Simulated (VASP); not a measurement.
The system is Ga2Te2O.

```
CELL_PARAMETERS angstrom
4.70771 0.00000 0.00000
-2.35386 4.07700 0.00000
0.00000 0.00000 7.05422
ATOMIC_POSITIONS crystal
Ga 0.33333 0.66667 0.85305
Ga 0.66667 0.33333 0.14695
Te 0.00000 0.00000 0.73800
Te 0.00000 0.00000 0.26200
O 0.00000 0.00000 0.00000
```

The cell was generated, and may not be a known phase.

```yaml
Program: VASP 6.6.1
Task: relaxation of cell and atoms
Functional: PBE
Potentials_or_basis: VASP PAW PBE potentials, release 64 (Ga_d, Te, O)
Cutoff: 600 eV
k_mesh: 3 × 3 × 2
Occupations: gaussian, width 0.15 eV
Spin: no spin polarisation
```

At the start: pressure 9.5 GPa; volume 27.08 Å³/atom.

Q: Where does the relaxation end?

A: Over 15 steps the energy falls by 286.7 meV/atom and the volume is 27.77 Å³/atom (+2.6 %); space group P-3m1 (No. 164, to 0.1 Å) before and after.

The path:
```
step  energy change (eV)  largest force (eV/Å)  pressure (GPa)  volume (Å³)
   1              0.0000                4.6492            9.50       135.39
   2             -0.6900                0.7226           -5.21       168.39
   3             -1.2072                0.5719           -1.37       152.46
   4             -1.2076                0.6200           -1.26       152.11
   5             -1.2074                0.6679           -1.13       151.77
   6             -1.2801                0.6317           -0.80       147.91
   7             -1.3907                0.2270            0.87       136.75
   8             -1.4006                0.3346           -0.40       138.34
   9             -1.4053                0.1430            0.03       137.75
  10             -1.4109                0.1382           -0.08       137.95
  11             -1.4143                0.1330           -0.24       138.27
  12             -1.4176                0.1106            0.07       137.59
  13             -1.4182                0.1141            0.29       137.12
  14             -1.4229                0.0856            0.29       137.55
  15             -1.4335                0.0606            0.22       138.85
```

Final structure:
```xyz
5
Lattice="4.6265 0.0000 0.0000 -2.3133 4.0067 0.0000 0.0000 0.0000 7.4904" Properties=species:S:1:pos:R:3 pbc="T T T"
Ga    0.0000    2.6711    6.2062
Ga    2.3133    1.3356    1.2842
Te    4.6265    0.0000    5.2672
Te    0.0000    0.0000    2.2233
O     2.3133    4.0067    0.0000
```

Caveat: the k points lie up to 0.52 Å⁻¹ apart in the final cell, too coarse for converged energies and pressures of a metal; the relaxation stopped at a loose force limit of 0.08 eV/Å, so its end isn't a converged minimum.

Timing: the PBE cell relaxation behind this (5 atoms in its input) took 8.8 min of wall time on one MPI rank of Intel Xeon (Emerald Rapids). The command was `mpirun -np 1 vasp_std > vasp.out`. The host was shared with other jobs, which can slow a run.
